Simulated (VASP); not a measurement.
Si17N24 (a cell with a defect): single point with PBEsol

The system is Si17N24 (a cell with a defect).

```xyz
41
Lattice="7.6247 0.0000 0.0000 -3.8124 6.6032 0.0000 0.0000 0.0000 8.7313" Properties=species:S:1:pos:R:3 pbc="T T T"
Si   -1.6144    5.0769    0.7195
Si   -1.6022    5.0611    3.6302
Si   -1.6051    5.0115    6.5532
Si    0.1992    2.6799    0.6775
Si    0.2146    2.6714    3.6619
Si    1.3889    5.4499    0.7260
Si    1.3901    5.4374    3.6342
Si    1.4118    5.4245    6.5563
Si    5.4220    1.5220    2.1839
Si    5.4535    1.5102    5.1005
Si    5.4386    1.5201    8.0030
Si    3.5968    3.9168    2.1787
Si    3.5974    3.8978    5.0867
Si    3.5868    3.9063    8.0069
Si    2.4062    1.1645    2.1698
Si    2.4404    1.1380    5.0765
Si    2.3987    1.1549    7.9832
N    -0.0092    4.4127    0.6944
N    -0.0012    4.3964    3.6402
N     0.0096    4.4378    6.5997
N     3.8149    2.1973    2.1807
N     3.8401    2.1798    5.0699
N     3.8127    2.1849    8.0324
N     2.4144    0.1970    0.7209
N     2.4489    0.1815    3.6097
N     2.3810    0.1811    6.5325
N     6.2414    1.9859    0.7389
N     6.2586    1.9648    3.6310
N     6.1196    2.0608    6.5540
N     2.7783    4.4086    0.7319
N     2.7977    4.4214    3.6310
N     2.8205    4.4141    6.5441
N     1.4114    6.3912    2.1822
N     1.4393    6.3742    5.0865
N     1.4554    6.3907    8.0139
N    -2.4413    4.6173    2.1758
N    -2.4435    4.6176    5.0786
N    -2.4624    4.6222    8.0142
N     1.0165    2.2087    2.1627
N     1.1250    2.1659    4.9780
N     1.0611    2.1895    8.0445
```

```json
{"Program": "VASP 6.6.1", "Task": "single point", "Functional": "PBEsol", "Potentials or basis": "VASP PAW PBE potentials, release 64 (Si, N)", "Cutoff": "520 eV", "k mesh": "1 × 1 × 1", "Occupations": "fermi-dirac, width 0.05 eV", "Spin": "no spin polarisation"}
```

```yaml
Pressure: 0.8 GPa
Largest_force: 0.514 eV/Å
```

Forces on the atoms (eV/Å):
```
Si   0.045  0.180  0.131
Si   0.049  0.295 -0.113
Si   0.421  0.292 -0.040
Si   0.215 -0.090  0.072
Si   0.212 -0.168 -0.127
Si   0.122 -0.131  0.129
Si   0.113 -0.027 -0.081
Si  -0.225 -0.083 -0.037
Si  -0.234 -0.094  0.051
Si   0.165 -0.078  0.033
Si   0.049 -0.010 -0.026
Si  -0.110 -0.125 -0.028
Si  -0.183  0.137 -0.027
Si  -0.206  0.006  0.067
Si   0.060  0.241  0.019
Si  -0.052  0.068 -0.047
Si  -0.063  0.199  0.006
N   -0.016  0.057  0.159
N    0.013  0.058 -0.039
N   -0.044  0.043 -0.165
N   -0.027 -0.118  0.019
N   -0.132 -0.137  0.246
N   -0.075 -0.169 -0.367
N   -0.076 -0.128 -0.113
N   -0.117 -0.197  0.107
N   -0.153 -0.054  0.096
N   -0.246 -0.128 -0.130
N   -0.273 -0.099  0.063
N   -0.203  0.039 -0.071
N    0.217  0.082 -0.076
N    0.161 -0.011  0.106
N    0.230  0.002 -0.035
N    0.044 -0.066 -0.008
N    0.099  0.015  0.246
N    0.121 -0.056 -0.217
N    0.235  0.148  0.008
N    0.143  0.077  0.056
N    0.167  0.142 -0.056
N   -0.365  0.091  0.041
N   -0.169  0.021  0.299
N    0.088 -0.224 -0.154
```

Stress tensor (GPa, compression positive):
```
-0.03 -0.24 -0.11
-0.24 -0.14  0.20
-0.11  0.20  2.60
```

Levels at points of the mesh, in eV from the Fermi level:
```csv
k point,band 91,band 92,band 93,band 94,band 95,band 96,band 97,band 98
"(0.00, 0.00, 0.00)",-0.32,-0.22,-0.10,-0.07,0.07,0.09,4.38,4.75
```

Wall time 2.3 min on 1 thread of Intel Xeon 8481C (shared host), peak memory 0.51 GiB.

Caveat: the k points lie up to 0.95 Å⁻¹ apart, too coarse for converged energies, forces and pressures; the PAW data sets were made with another functional, which shifts forces and pressure a little.
